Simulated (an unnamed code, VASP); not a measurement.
## HfN in VASP and in the unnamed code

```
Hf N
1.0
     0.00000    2.23398    2.23398
     2.23398    0.00000    2.23398
     2.23398    2.23398    0.00000
Hf N
1 1
Direct
  0.99921 0.00079 0.00079
  0.51007 0.48993 0.48993
```

Change from the starting cell: mode 4 frozen in at -0.045 Å, equal normal strain along x and y +0.0000.

Alike in both runs: task single point; functional LDA; k mesh 18 × 18 × 18; occupations gaussian, width 0.15 eV; no spin polarisation.

|  | VASP | unnamed code |
| --- | --- | --- |
| version | VASP 6.6.1 | unnamed code |
| potentials or method | VASP PAW LDA potentials, release 64 (Hf_pv, N), cutoff 520 eV | scalar-relativistic, plane waves, PAW |
| valence electrons in the cell | 15 | 31 |

```csv
,VASP,unnamed code,unnamed code less VASP
gap on the k mesh at the Fermi level (eV),none,none,-
pressure (GPa),-0.8,0.4,+1.19
"traceless stress, the component that is largest in VASP (GPa)",0.66,0.66,-0.001
rms of the force components (eV/Å),0.359,0.356,-0.0037
```

LDA's correlation is that of Perdew and Zunger in VASP and of Perdew and Wang (1992) in the unnamed code. Atom by atom the forces differ by 0.004 eV/Å (rms over components). A gap of «none» marks a metal or a gap that the smearing closes. VASP's potentials hold 15 valence electrons a cell and the unnamed code's 31, so a difference there can come from the potentials and not from the codes.

Spin-orbit coupling is off throughout.

Cost of the runs:

- unnamed code: 63 s of wall time on 1 thread of an Arm Neoverse N1, started by `dft run input.yaml --threads 1 --pin off --max-ram 2048MiB --backend cpu --events-out ev --progress --plain --runs-dir out`.

Each time is that of a single run on a shared host, so it is rough. A run may also have computed things that aren't shown. The unnamed code was a development build.
